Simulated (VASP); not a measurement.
A run of VASP 6.6.1 is set up as follows.

File INCAR:

```
SYSTEM = Al3Ge2As3
  PREC = Accurate
  ENCUT = 520
  EDIFF = 1E-6
  ISMEAR = -1
  SIGMA = 0.05
  LREAL = .False.
  LASPH = .True.
  NELM = 100
  ALGO = Normal
  ISIF = 2
  LWAVE = .False.
  LCHARG = .False.
  GGA = PS
  NBANDS = 36
```

The input KPOINTS:

```
Automatic mesh
0
Gamma
  4 3 2
  0 0 0
```

File POSCAR:

```
Al3Ge2As3
1.0
    2.8370490000     -2.8370490000      0.0000000000
    0.0000000000      0.0000000000      5.6740990000
   -5.6747520000     -5.6747520000      0.0000000000
Ge As Al
2 3 3
Direct
    0.9965650000      0.9988350000      0.9996840000
    0.4974110000      0.7488430000      0.0055160000
    0.9937850000      0.2496290000      0.7491170000
    0.9950960000      0.2462710000      0.2546400000
    0.4963890000      0.7543080000      0.4986610000
    0.9914050000      0.9979150000      0.4969470000
    0.4953560000      0.4951530000      0.7493270000
    0.5003830000      0.5016200000      0.2512740000
```

Potentials or basis: VASP PAW PBE potentials, release 64 (Ge_d, As, Al).

Launch:

```console
$ cat potpaw_PBE.64/Ge_d/POTCAR potpaw_PBE.64/As/POTCAR potpaw_PBE.64/Al/POTCAR > POTCAR
$ mpirun -np 1 vasp_std > vasp.out
```

(1) Estimate the largest force.

(2) What does it give for the pressure?

(3) Estimate the band gap on the k mesh.

## Answers

(1) 0.768 eV/Å.

(2) 0.9 GPa.

(3) 0.50 eV, direct.

Caveat: the PAW data sets were made with another functional, which shifts forces and pressure a little.

Time and hardware: the PBEsol single point behind this (8 atoms in its input) took 2.9 min of wall time on one MPI rank of AMD EPYC 7R13. The host was shared, so the time is rough.
